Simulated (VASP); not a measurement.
# Cd2Te: relaxation of cell and atoms with PBE

Cd2Te:

```
Cd Te
1.0
     0.00000    3.40000    3.40000
     3.40000    0.00000    3.40000
     3.40000    3.40000    0.00000
Cd Te
2 1
Direct
  0.75000 0.75000 0.75000
  0.25000 0.25000 0.25000
  0.00000 0.00000 0.00000
```

```
Program                : VASP 6.6.1
Task                   : relaxation of cell and atoms
Functional             : PBE
Potentials or basis    : VASP PAW PBE potentials, release 64 (Cd, Te)
Cutoff                 : 500 eV
k mesh                 : 5 × 5 × 5
Occupations            : gaussian, width 0.2 eV
Spin                   : no spin polarisation
Dipole correction      : no
Further INCAR settings : ALGO = Normal; EDIFF = 1e-07; IBRION = 2; EDIFFG = -0.08; NSW = 36; ISIF = 3
```

The relaxed volume is 32.17 Å³/atom. The relaxed cell is a = 5.149 Å, b = 5.149 Å, c = 5.149 Å, α = 60.00°, β = 60.00°, γ = 60.00°. The space group after relaxing (to 0.1 Å) is Fm-3m (No. 225). The energy gained by relaxing is 154.9 meV/atom, the ionic steps are 3 and the pressure after relaxing is 0.1 GPa. The band gap on the k mesh is zero (bands 15 and 16 overlap by 0.65 eV).

Step by step:
| step | energy change (eV) | largest force (eV/Å) | pressure (GPa) | volume (Å³) |
| --- | --- | --- | --- | --- |
| 1 | 0.0000 | 0.0000 | 10.17 | 78.61 |
| 2 | -0.4602 | 0.0000 | -0.64 | 99.08 |
| 3 | -0.4646 | 0.0000 | 0.11 | 96.50 |

Final structure:
```cif
data_structure
_symmetry_space_group_name_H-M 'P 1'
_symmetry_Int_Tables_number 1
_cell_length_a 5.1485
_cell_length_b 5.1485
_cell_length_c 5.1485
_cell_angle_alpha 60.000
_cell_angle_beta 60.000
_cell_angle_gamma 60.000
_cell_volume 96.50
loop_
_atom_site_label
_atom_site_type_symbol
_atom_site_fract_x
_atom_site_fract_y
_atom_site_fract_z
_atom_site_occupancy
Cd1 Cd 0.75000 0.75000 0.75000 1
Cd2 Cd 0.25000 0.25000 0.25000 1
Te1 Te 0.00000 0.00000 0.00000 1
```

Levels at points of the mesh, in eV from the Fermi level:
| k point | band 13 | band 14 | band 15 | band 16 | band 17 | band 18 |
| --- | --- | --- | --- | --- | --- | --- |
| (0.00, 0.00, 0.00) | -2.14 | -2.14 | -2.14 | 0.70 | 1.27 | 1.27 |

It took 66 s on 1 thread of Intel Xeon 8481C, with other jobs on the host, peak memory 0.21 GiB.

Caveat: the volume moved by over 15 % at a fixed basis, so the end points are rough; semilocal functionals underestimate gaps, and a narrow one can read as zero; spin-orbit coupling is left out, which moves the levels of the heavy elements.
